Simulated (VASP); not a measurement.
A run of VASP 6.6.1 is set up as follows.

Contents of INCAR:

```
SYSTEM = Al3Co2Ru
ALGO = Fast
EDIFF = 1E-6
ENCUT = 520
GGA = PE
ISIF = 2
ISMEAR = 0
LASPH = .True.
LCHARG = .False.
LREAL = .False.
LWAVE = .False.
NBANDS = 30
NELM = 60
PREC = Accurate
SIGMA = 0.1
```

Contents of KPOINTS:

```
k-points
0
Gamma
  12 12 8
  0 0 0
```

POSCAR

```
Al3Co2Ru
1.0
    4.0679930094      0.0000000000      0.0000000000
   -2.0339965047      3.5229852886      0.0000000000
    0.0000000000      0.0000000000      4.9962322466
Al Co Ru
3 2 1
Direct
    0.3333333333      0.6666666667      0.3249580547
    0.6666666667      0.3333333333      0.6750419453
    0.0000000000      0.0000000000      0.0000000000
    0.3333333333      0.6666666667      0.8367367036
    0.6666666667      0.3333333333      0.1632632964
    0.0000000000      0.0000000000      0.5000000000
```

Potentials or basis: VASP PAW PBE potentials, release 64 (Al, Co, Ru_pv).

Launch:

```bash
$ cat potpaw_PBE.64/Al/POTCAR potpaw_PBE.64/Co/POTCAR potpaw_PBE.64/Ru_pv/POTCAR > POTCAR
$ mpirun -np 1 vasp_std > vasp.out
```

Task: Estimate the pressure.

Result: 6.0 GPa.

Task: Predict the band gap on the k mesh.

Result: Zero (an odd number of electrons rules out a gap without spin polarisation).

Task: Estimate the largest force.

Result: 0.007 eV/Å.

Forces in eV/Å, atoms in the order of the input:
```
Al   0.000  0.000 -0.001
Al   0.000  0.000  0.001
Al   0.000  0.000  0.000
Co   0.000  0.000 -0.007
Co   0.000  0.000  0.007
Ru   0.000  0.000  0.000
```

Caveat: the cell stands under pressure; the run has no spin polarisation. Spin polarisation is off, so any magnetic state and its effect on volume and gap are missing.

Timing: the PBE single point behind this (6 atoms in its input) took 8.8 min (wall time) on one MPI rank of AMD EPYC 7R43 (Zen 3). The host was shared with other jobs, which can slow a run.
